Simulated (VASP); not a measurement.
A run of VASP 6.6.1:

INCAR

```
SYSTEM = Fe
PREC     = Accurate       ! precision mode
ENCUT    = 690            ! plane-wave cutoff, eV
EDIFF    = 1E-6           ! SCF threshold, eV
ISMEAR   = 0              ! smearing method
SIGMA    = 0.1            ! smearing width, eV
LREAL    = .False.        ! projectors in reciprocal space
LASPH    = .True.         ! aspherical terms in the spheres
NELM     = 120            ! most SCF steps
ALGO     = Normal         ! electronic algorithm
ISIF     = 2              ! what is computed and relaxed
LWAVE    = .False.        ! write WAVECAR
LCHARG   = .False.        ! write CHGCAR
GGA      = PS             ! functional
NBANDS   = 23             ! bands
GGA_COMPAT= .False.
```

File KPOINTS:

```
regular mesh
0
Gamma
  6 6 6
  0 0 0
```

Contents of POSCAR:

```
Fe
1.0
    0.0000000000      2.4017191494      2.4017191494
    2.4017191494      0.0000000000      2.4017191494
    2.4017191494      2.4017191494      0.0000000000
Fe
2
Direct
    0.5000000000      0.5000000000      0.5000000000
    0.7500000000      0.7500000000      0.7500000000
```

Potentials or basis: VASP PAW PBE potentials, release 64 (Fe_sv).

Command:

```sh
$ cat potpaw_PBE.64/Fe_sv/POTCAR > POTCAR
$ mpirun -np 1 vasp_std > vasp.out
```

Hardware: 1 thread of AMD EPYC 7R43 64-Core Processor (Zen 3), with other jobs on the host.

**Question.** Estimate the wall time of this run.

**Answer.** Run time: 18 s on 1 thread of AMD EPYC 7R43 64-Core Processor (Zen 3), with other jobs on the host, peak memory 0.13 GiB. Counts: scf iterations 12, k points 16.
